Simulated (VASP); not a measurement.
Input of a VASP 6.6.1 run:

POSCAR

```
BN
1.0
    2.5050000000      0.0000000000      0.0000000000
   -1.2525000000      2.1693936365      0.0000000000
    0.0000000000      0.0000000000     28.0000000000
B N
1 1
Direct
    0.3333333333      0.6666666667      0.5153035714
    0.6666666667      0.3333333333      0.4846964286
```

INCAR.step1

```
  PREC = Accurate
  ENCUT = 580
  ISMEAR = 0
  SIGMA = 0.02
  LREAL = F
  LASPH = T
  NELM = 120
  LDIPOL = T
  IDIPOL = 3
  DIPOL = 0.5 0.5 0.500
  NBANDS = 11
  GGA = PE
  ALGO = Normal
  EDIFF = 1E-5
  LWAVE = T
  LCHARG = F
  GGA_COMPAT = F
  NELMDL = -8
```

INCAR.step2

```
  PREC = Accurate
  ENCUT = 580
  EDIFF = 1E-6
  ISMEAR = 0
  SIGMA = 0.02
  LREAL = F
  LASPH = T
  NELM = 120
  ALGO = Normal
  ISIF = 2
  LWAVE = F
  LCHARG = F
  LDIPOL = T
  IDIPOL = 3
  DIPOL = 0.5 0.5 0.500
  METAGGA = R2SCAN
  LMIXTAU = T
  NBANDS = 11
  ISTART = 1
  GGA_COMPAT = F
```

Contents of KPOINTS:

```
regular mesh
0
Gamma
  12 12 1
```

Potentials or basis: VASP PAW PBE potentials, release 64 (B, N).

Command:

```sh
$ cat potpaw_PBE.64/B/POTCAR potpaw_PBE.64/N/POTCAR > POTCAR
$ cp INCAR.step1 INCAR
$ mpirun -np 1 vasp_std > vasp.out
$ cp INCAR.step2 INCAR
$ mpirun -np 1 vasp_std > vasp.out
```

(1) Estimate the band gap on the k mesh.

(2) Estimate the largest force.

Answers

(1) zero (band 4 reaches -3.71 eV, above the bottom of band 5 at -4.45 eV).

(2) 9.620 eV/Å.

Caveat: the PAW data sets were made with another functional, which shifts forces and pressure a little.

Cost: the r2SCAN single point behind this (2 atoms in its input) needed 2.5 min of wall time on one MPI rank of AMD EPYC 9R45 (Zen 5). The host was shared, so the time is rough.
